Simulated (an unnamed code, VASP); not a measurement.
## One calculation of CO, two programs

Contents of INCAR:

```
SYSTEM = CO
  PREC = Accurate
  ENCUT = 600
  EDIFF = 1E-7
  ISMEAR = 0
  SIGMA = 0.1
  LREAL = .FALSE.
  LASPH = .TRUE.
  NELM = 120
  ALGO = Normal
  ISIF = 3
  LWAVE = .FALSE.
  LCHARG = .FALSE.
  GGA = PE
  IBRION = 2
  NSW = 100
  EDIFFG = -0.01
  GGA_COMPAT = .FALSE.
  NELMIN = 4
```

KPOINTS

```
regular mesh
0
G
  22 22 22
  0 0 0
```

POSCAR

```
CO
1.0
    2.4978715652      0.0000000000      0.0000000000
    0.0000000000      2.4978715652      0.0000000000
    0.0000000000      0.0000000000      2.4978715652
C O
1 1
Direct
    0.0000000000      0.0000000000      0.0000000000
    0.5000000000      0.5000000000      0.5000000000
```

Input for the unnamed code:

```yaml
crystal:
  lattice:
    - [2.4978715652, 0.0, 0.0]
    - [0.0, 2.4978715652, 0.0]
    - [0.0, 0.0, 2.4978715652]
  atoms:
    - { symbol: C, position: [0.0, 0.0, 0.0] }
    - { symbol: O, position: [0.5, 0.5, 0.5] }
basis:
  ecutwfc: 420
kpoints:
  mp_grid: { grid: [22, 22, 22] }
hamiltonian:
  xc: pbe
scf:
  occupations: { method: gaussian, width: 0.1 }
output:
  forces: true
  stress: true
  eigenvalues: true
  write_density: true
  write_potential: true
  elf: true
  volumetric_format: npy
relax:
  adjacent_minimum: "off"
  f_tol: 0.01
  max_steps: 80
  cell: { stress_tol: 0.05 }
```

Alike in both runs: task relaxation of cell and atoms; functional PBE; k mesh 22 × 22 × 22; occupations gaussian, width 0.1 eV; no spin polarisation.

```csv
,VASP,unnamed code
version,VASP 6.6.1,unnamed code
potentials or method,"VASP PAW PBE potentials, release 64 (C, O)","scalar-relativistic, plane waves, PAW"
plane-wave cutoff (eV),600,420
valence electrons in the cell,10,10
```

|  | VASP | unnamed code | unnamed code less VASP |
| --- | --- | --- | --- |
| gap on the k mesh at the Fermi level, each at its own relaxed structure (eV) | none | none | - |
| relaxed volume (Å³/atom) | 7.75 | 7.77 | +0.020 |
| relaxed length of the cell vector where the two differ most in proportion (Å) | 2.493 | 2.496 | +0.0022 |

A gap of «none» marks a metal or a gap that the smearing closes.

Cost of the runs:

|  | unnamed code | VASP |
| --- | --- | --- |
| wall time | 19 s | not given |
| run on | 1 thread | 1 core |
| processor | Arm Neoverse V1 | Intel Xeon Platinum 8488C (Sapphire Rapids) |
| launch command | `dft run input.yaml --threads 1 --pin off --max-ram 2560MiB --backend cpu --events-out ev --progress --plain --runs-dir out` | `mpirun -np 1 vasp_std > vasp.out` |

Each time is that of a single run on a shared host, so it is rough. The unnamed code's time covers its whole relaxation, of 4 steps. The unnamed code was a development build.
